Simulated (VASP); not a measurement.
MnPt2, 3 atoms in the cell. Symmetry: P-3m1, No. 164, trigonal system. Conventional cell: a = 2.858 Å, b = 2.858 Å, c = 6.533 Å, α = 90.00°, β = 90.00°, γ = 120.00°. Mn (site symmetry -3m) has 6 Pt at 2.64 Å and 6 Mn at 2.86 Å within 3.5 Å. Within 3.5 Å of Pt (site symmetry 3m) lie 3 Mn at 2.64 Å and 9 Pt at 2.86 to 2.91 Å. 

- Program: VASP 6.6.1
- Task: single point
- Functional: PBE
- Potentials or basis: VASP PAW PBE potentials, release 64 (Mn_pv, Pt)
- Cutoff: 500 eV
- k mesh: 3 × 3 × 1
- Occupations: methfessel-paxton, width 0.136057 eV
- Spin: collinear spin, ferromagnetic start
- Starting moments: [4.21, 0.41, 0.41] μB
- Dipole correction: no
- Further INCAR settings: ALGO = Normal; EDIFF = 1e-06; NBANDS = 28

Potentials or basis: VASP PAW PBE potentials, release 64 (Mn_pv, Pt).

Command:

```sh
$ cat potpaw_PBE.64/Mn_pv/POTCAR potpaw_PBE.64/Pt/POTCAR > POTCAR
$ mpirun -np 1 vasp_std > vasp.out
```

Hardware: 1 thread of Intel(R) Xeon(R) Processor (Emerald Rapids), on a shared host.

**Question.** How long does it take, and how much memory?

**Answer.** It took 16 s on 1 thread of Intel(R) Xeon(R) Processor (Emerald Rapids), on a shared host, peak memory 0.19 GiB. Counts: scf iterations 16, k points 3.
